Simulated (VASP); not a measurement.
# Mo in VASP: relaxation of the atoms with PBE

Aim: the relaxation of the atoms of Mo with PBE.

Everything below comes from runs of VASP 6.6.1. Logs are shortened: lines on timing, memory, paths and dates and some standing lists are left out, and cuts for length are marked.

### Step 1. The cell of the first run

The cell holds a slab with vacuum, 7 atoms: a = 3.160 Å, b = 3.160 Å, c = 21.480 Å, α = 90.00°, β = 90.00°, γ = 90.00°.

### Step 2. Relaxation of the atoms, PBE

File INCAR:

```
PREC     = Accurate       # precision mode
ENCUT    = 520            # plane-wave cutoff, eV
EDIFF    = 1E-7           # SCF threshold, eV
ISMEAR   = 1              # smearing method
SIGMA    = 0.1            # smearing width, eV
LREAL    = False          # projectors in reciprocal space
LASPH    = True           # aspherical terms in the spheres
NELM     = 60             # most SCF steps
ALGO     = Normal         # electronic algorithm
ISIF     = 2              # what is computed and relaxed
LWAVE    = False          # write WAVECAR
LCHARG   = False          # write CHGCAR
GGA      = PE             # functional
IBRION   = 2              # ionic algorithm
NSW      = 60             # ionic steps
EDIFFG   = -0.02          # ionic threshold
KPAR     = 4
```

File KPOINTS:

```
regular mesh
0
Gamma
  16 16 1
```

File POSCAR:

```
Mo
1.0
    3.1600000000      0.0000000000      0.0000000000
    0.0000000000      3.1600000000      0.0000000000
    0.0000000000      0.0000000000     21.4800000000
Mo
7
Direct
    0.0000000000      0.0000000000      0.2793296089
    0.5000000000      0.5000000000      0.3528864060
    0.0000000000      0.0000000000      0.4264432030
    0.5000000000      0.5000000000      0.5000000000
    0.0000000000      0.0000000000      0.5735567970
    0.5000000000      0.5000000000      0.6471135940
    0.0000000000      0.0000000000      0.7206703911
```

Potentials or basis: VASP PAW PBE potentials, release 64 (Mo_sv).

Run with:

```sh
cat potpaw_PBE.64/Mo_sv/POTCAR > POTCAR
mpirun -np 4 vasp_std > vasp.out
```

OUTCAR:

```text
PREC = Accurate
   ENCUT = 520
   EDIFF = 1E-7
   ISMEAR = 1
   LREAL = False
   LASPH = True
   NELM = 60
   ISIF = 2
   GGA = PE
   IBRION = 2
   NSW = 60
   EDIFFG = -0.02

 ion  position               nearest neighbor table
   1  0.000  0.000  0.279-   2 2.74   2 2.74   2 2.74   2 2.74   3 3.16
   2  0.500  0.500  0.353-   3 2.74   3 2.74   3 2.74   3 2.74   1 2.74   1 2.74   1 2.74   1 2.74
                             4 3.16
   3  0.000  0.000  0.426-   2 2.74   2 2.74   2 2.74   2 2.74   4 2.74   4 2.74   4 2.74   4 2.74
                             5 3.16   1 3.16
   4  0.500  0.500  0.500-   3 2.74   5 2.74   3 2.74   5 2.74   3 2.74   5 2.74   3 2.74   5 2.74
                             2 3.16   6 3.16
   5  0.000  0.000  0.574-   6 2.74   6 2.74   6 2.74   6 2.74   4 2.74   4 2.74   4 2.74   4 2.74
                             3 3.16   7 3.16
   6  0.500  0.500  0.647-   5 2.74   5 2.74   5 2.74   5 2.74   7 2.74   7 2.74   7 2.74   7 2.74
                             4 3.16
   7  0.000  0.000  0.721-   6 2.74   6 2.74   6 2.74   6 2.74   5 3.16

  LATTYP: Found a simple tetragonal cell.
 ALAT       =     3.1600000000
 C/A-ratio  =     6.7974683544

  Lattice vectors:

 A1 = (   3.1600000000,   0.0000000000,   0.0000000000)
 A2 = (   0.0000000000,   3.1600000000,   0.0000000000)
 A3 = (   0.0000000000,   0.0000000000,  21.4800000000)

Analysis of symmetry for initial positions (statically):
=====================================================================
 Subroutine PRICEL returns:
 Original cell was already a primitive cell.

 Routine SETGRP: Setting up the symmetry group for a
 simple tetragonal supercell.

 Subroutine GETGRP returns: Found 16 space group operations
 (whereof 16 operations were pure point group operations)
 out of a pool of 16 trial point group operations.

The static configuration has the point symmetry D_4h.

Analysis of symmetry for dynamics (positions and initial velocities):
=====================================================================
 Subroutine PRICEL returns:
 Original cell was already a primitive cell.

 Routine SETGRP: Setting up the symmetry group for a
 simple tetragonal supercell.

 Subroutine GETGRP returns: Found 16 space group operations
 (whereof 16 operations were pure point group operations)
 out of a pool of 16 trial point group operations.

The dynamic configuration has the point symmetry D_4h.

 Subroutine INISYM returns: Found 16 space group operations
 (whereof 16 operations are pure point group operations),
 and found     1 'primitive' translations

----------------------------------------------------------------------------------------

                                     Primitive cell

  volume of cell :     214.4907

  direct lattice vectors                    reciprocal lattice vectors
     3.160000000  0.000000000  0.000000000     0.316455696  0.000000000  0.000000000
     0.000000000  3.160000000  0.000000000     0.000000000  0.316455696  0.000000000
     0.000000000  0.000000000 21.480000000     0.000000000  0.000000000  0.046554935

  length of vectors
     3.160000000  3.160000000 21.480000000     0.316455696  0.316455696  0.046554935

  position of ions in fractional coordinates (direct lattice)
     0.000000000  0.000000000  0.279329609
     0.500000000  0.500000000  0.352886406
     0.000000000  0.000000000  0.426443203
     0.500000000  0.500000000  0.500000000
     0.000000000  0.000000000  0.573556797
     0.500000000  0.500000000  0.647113594
     0.000000000  0.000000000  0.720670391

  ion indices of the primitive-cell ions
   primitive index   ion index
                 1           1
                 2           2
                 3           3
                 4           4
                 5           5
                 6           6
                 7           7

----------------------------------------------------------------------------------------

 KPOINTS: regular mesh

Automatic generation of k-mesh.
 Grid dimensions read from file:
 generate k-points for:   16   16    1

 Generating k-lattice:

  Cartesian coordinates                     Fractional coordinates (reciprocal lattice)
     0.019778481  0.000000000  0.000000000     0.062500000  0.000000000  0.000000000
     0.000000000  0.019778481  0.000000000     0.000000000  0.062500000  0.000000000
     0.000000000  0.000000000  0.046554935     0.000000000  0.000000000  1.000000000

  Length of vectors
     0.019778481  0.019778481  0.046554935

  Shift w.r.t. Gamma in fractional coordinates (k-lattice)
     0.000000000  0.000000000  0.000000000

 Subroutine IBZKPT returns following result:
 ===========================================

 Found     45 irreducible k-points:

 Following reciprocal coordinates:
            Coordinates               Weight
  0.000000  0.000000  0.000000      1.000000
  0.062500  0.000000  0.000000      4.000000
  0.125000  0.000000  0.000000      4.000000
  0.187500  0.000000  0.000000      4.000000
  0.250000  0.000000  0.000000      4.000000
  0.312500  0.000000  0.000000      4.000000
[... 16 lines left out ...]
  0.437500  0.125000  0.000000      8.000000
  0.500000  0.125000  0.000000      4.000000
 [... further k-points ...]
   k-points           NKPTS =     45   k-points in BZ     NKDIM =     45   number of bands    NBANDS=     58
   number of dos      NEDOS =    301   number of ions     NIONS =      7
   total plane-waves  NPLWV =  92160
   dimension x,y,z NGX =    24 NGY =   24 NGZ =  160
   dimension x,y,z NGXF=    48 NGYF=   48 NGZF=  320
   ions per type =               7
   NGX,Y,Z   is equivalent  to a cutoff of  12.63, 12.63, 12.38 a.u.
   NGXF,Y,Z  is equivalent  to a cutoff of  25.25, 25.25, 24.77 a.u.
 SYSTEM =  unknown system
   PREC   = accura    normal or accurate (medium, high low for compatibility)
   ISTART =      0    job   : 0-new  1-cont  2-samecut
   ICHARG =      2    charge: 1-file 2-atom 10-const
   ISPIN  =      1    spin polarized calculation?
   LNONCOLLINEAR =      F non collinear calculations
   LSORBIT =      F    spin-orbit coupling
   LASPH  =      T    aspherical Exc in radial PAW
   ENCUT  =  520.0 eV  38.22 Ry    6.18 a.u.   5.88  5.88 39.94*2*pi/ulx,y,z
   NELM   =     60;   NELMIN=  2; NELMDL= -5     # of ELM steps
   EDIFF  = 0.1E-06   stopping-criterion for ELM
   LREAL  =      F    real-space projection
   EDIFFG = -.2E-01   stopping-criterion for IOM
   NSW    =     60    number of steps for IOM
   IBRION =      2    ionic relax: 0-MD 1-quasi-New 2-CG
   NFREE  =      1    steps in history (QN), initial steepest desc. (CG)
   ISIF   =      2    stress and relaxation
   ISYM   =      2    0-nonsym 1-usesym 2-fastsym
   POTIM  = 0.5000    time-step for ionic-motion
   TEBEG  =    0.0;   TEEND  =   0.0 temperature during run
   PSTRESS=    0.0 pullay stress
   NELECT =      98.0000    total number of electrons
   NUPDOWN=      -1.0000    fix difference up-down
   EMIN   =  10.00;   EMAX   =-10.00  energy-range for DOS
   EFERMI =   0.00;   METHOD = LEGACY
   ISMEAR =     1;   SIGMA  =   0.10  broadening in eV -4-tet -1-fermi 0-gaus
   EFERMI_NEDOS =   21; number of points for ismear=-14 and -15
   IALGO  =     38    algorithm
   IMIX   =      4    mixing-type and parameters
     AMIX     =   0.40;   BMIX     =  1.00
     AMIX_MAG =   1.60;   BMIX_MAG =  1.00
  volume/ion in A,a.u.               =      30.64       206.78
  Fermi-wavevector in a.u.,A,eV,Ry     =   1.260900  2.382756 21.631485  1.589869
  Thomas-Fermi vector in A             =   2.394386
   LORBIT       =      0    0 simple, 1 ext, 2 COOP (PROOUT), +10 PAW based schemes
   GGA     = PE    functional components
   LHFCALC =     F    Hartree Fock is set to
   AEXX    =    0.0000 exact exchange contribution
   IVDW    =     0    specifies the selected vdW correction
   LEPSILON=     F    determine dielectric tensor
   LRPA    =     F    only Hartree local field effects (RPA)
 conjugate gradient relaxation of ions
 non-spin polarized calculation
 Methfessel and Paxton  Order N= 1 SIGMA  =   0.10
  energy-cutoff  :      520.00
  volume of cell :      214.49
 maximum number of plane-waves:      5828
 NGX is ok and might be reduce to    24

--------------------------------------- Ionic step        1  -------------------------------------------

 number of electron      98.0000010 magnetization

 Free energy of the ion-electron system (eV)
  ---------------------------------------------------
  ext. energy  EPLUGINS =         0.00000000
  ---------------------------------------------------
  free energy    TOTEN  =       -72.22325155 eV

  energy without entropy =      -72.22147793  energy(sigma->0) =      -72.22266034

------------------------ aborting loop because EDIFF is reached ----------------------------------------

  FORCE on cell =-STRESS in cart. coord.  units (eV):
  Direction    XX          YY          ZZ          XY          YZ          ZX
  --------------------------------------------------------------------------------------
  -------------------------------------------------------------------------------------
  Total       -7.2104382     -7.2104382     -5.2651293      0.0000000      0.0000000     -0.0000000
  in kB      -53.8596836    -53.8596836    -39.3288439      0.0000000      0.0000000     -0.0000000
  external PRESSURE =     -49.0160704 kB  Pullay stress =       0.0000000 kB
[... 104 lines left out ...]
  FREE ENERGIE OF THE ION-ELECTRON SYSTEM (eV)
  ---------------------------------------------------
  free  energy   TOTEN  =       -72.4865026069 eV

  energy  without entropy=      -72.4823598618  energy(sigma->0) =      -72.48512169

[... ionic steps 4 to 8 ...]

--------------------------------------- Ionic step        9  -------------------------------------------

 number of electron      98.0000004 magnetization

------------------------ aborting loop because EDIFF is reached ----------------------------------------

  FORCE on cell =-STRESS in cart. coord.  units (eV):
  Direction    XX          YY          ZZ          XY          YZ          ZX
  --------------------------------------------------------------------------------------
  -------------------------------------------------------------------------------------
  Total       -3.0890228     -3.0890228     -0.2795121      0.0000000      0.0000000     -0.0000000
  in kB      -23.0740197    -23.0740197     -2.0878668      0.0000000      0.0000000     -0.0000000
  external PRESSURE =     -16.0786354 kB  Pullay stress =       0.0000000 kB
[... 67 lines left out ...]
  energy  without entropy=      -72.5037807844  energy(sigma->0) =      -72.50735021

--------------------------------------- Ionic step       11  -------------------------------------------

 number of electron      98.0000005 magnetization

 Free energy of the ion-electron system (eV)
  ---------------------------------------------------
  ext. energy  EPLUGINS =         0.00000000
  ---------------------------------------------------
  free energy    TOTEN  =       -72.50918809 eV

  energy without entropy =      -72.50384435  energy(sigma->0) =      -72.50740685

 E-fermi :   4.5356     XC(G=0):  -7.8520

 val. band max:        4.5282504814   @ k =   0.3125   0.3125   0.0000
 cond. band min:       4.5375238341   @ k =   0.0000   0.0000   0.0000
 fundamental gap:      0.0092733527
 Fermi energy:         4.5355974404

 k-point     1 :       0.0000    0.0000    0.0000
  band No.  band energies     occupation
      1     -56.6467      2.00000
      2     -56.5774      2.00000
      3     -56.4150      2.00000
      4     -56.3761      2.00000
      5     -56.2452      2.00000
      6     -56.0223      2.00000
[... 1453 lines left out ...]
     57       6.3467     -0.00000
     58       6.6422      0.00000

 [... further k-points ...]

------------------------ aborting loop because EDIFF is reached ----------------------------------------

  FORCE on cell =-STRESS in cart. coord.  units (eV):
  Direction    XX          YY          ZZ          XY          YZ          ZX
  --------------------------------------------------------------------------------------
  -------------------------------------------------------------------------------------
  Total       -2.9308955     -2.9308955     -0.0866464      0.0000000      0.0000000      0.0000000
  in kB      -21.8928588    -21.8928588     -0.6472214      0.0000000      0.0000000      0.0000000
  external PRESSURE =     -14.8109796 kB  Pullay stress =       0.0000000 kB
[... 22 lines left out ...]
  FREE ENERGIE OF THE ION-ELECTRON SYSTEM (eV)
  ---------------------------------------------------
  free  energy   TOTEN  =       -72.5091880936 eV

  energy  without entropy=      -72.5038443479  energy(sigma->0) =      -72.50740685

 reached required accuracy - stopping structural energy minimisation
```

Run time: 18 min. Hardware: 4 MPI ranks of Intel Xeon 6975P-C (Granite Rapids), shared host; peak memory 0.54 GiB.

Results:

```
Free energy                  : -72.5092 eV
Energy gained by relaxing    : 40.8 meV/atom
Ionic steps                  : 11
Largest force after relaxing : 0.019 eV/Å
Band gap on the k mesh       : zero (bands 49 and 50 overlap by 1.72 eV)
```

Forces in eV/Å, atoms in the order of the input:
```
Mo   0.000  0.000  0.007
Mo   0.000  0.000  0.008
Mo   0.000  0.000 -0.019
Mo   0.000  0.000  0.000
Mo   0.000  0.000  0.019
Mo   0.000  0.000 -0.008
Mo   0.000  0.000 -0.007
```

Step by step:
| step | energy change (eV) | largest force (eV/Å) | pressure (GPa) |
| --- | --- | --- | --- |
| 1 | 0.0000 | 1.4752 | -4.90 |
| 2 | -0.2470 | 0.5565 | -3.41 |
| 3 | -0.2633 | 0.2266 | -2.84 |
| 4 | -0.2632 | 0.2615 | -2.79 |
| 5 | -0.2715 | 0.1879 | -2.53 |
| 6 | -0.2751 | 0.2520 | -2.22 |
| 7 | -0.2821 | 0.1504 | -1.96 |
| 8 | -0.2855 | 0.0637 | -1.62 |
| 9 | -0.2856 | 0.0645 | -1.61 |
| 10 | -0.2859 | 0.0307 | -1.43 |
| 11 | -0.2859 | 0.0188 | -1.48 |

Final structure:
```
Mo
1.0
     3.16000    0.00000    0.00000
     0.00000    3.16000    0.00000
     0.00000    0.00000   21.48000
Mo
7
Direct
  0.00000 0.00000 0.28638
  0.50000 0.50000 0.35143
  0.00000 0.00000 0.42665
  0.50000 0.50000 0.50000
  0.00000 0.00000 0.57335
  0.50000 0.50000 0.64857
  0.00000 0.00000 0.71362
```

Caveat: there is no dipole correction, which matters where the two faces differ.
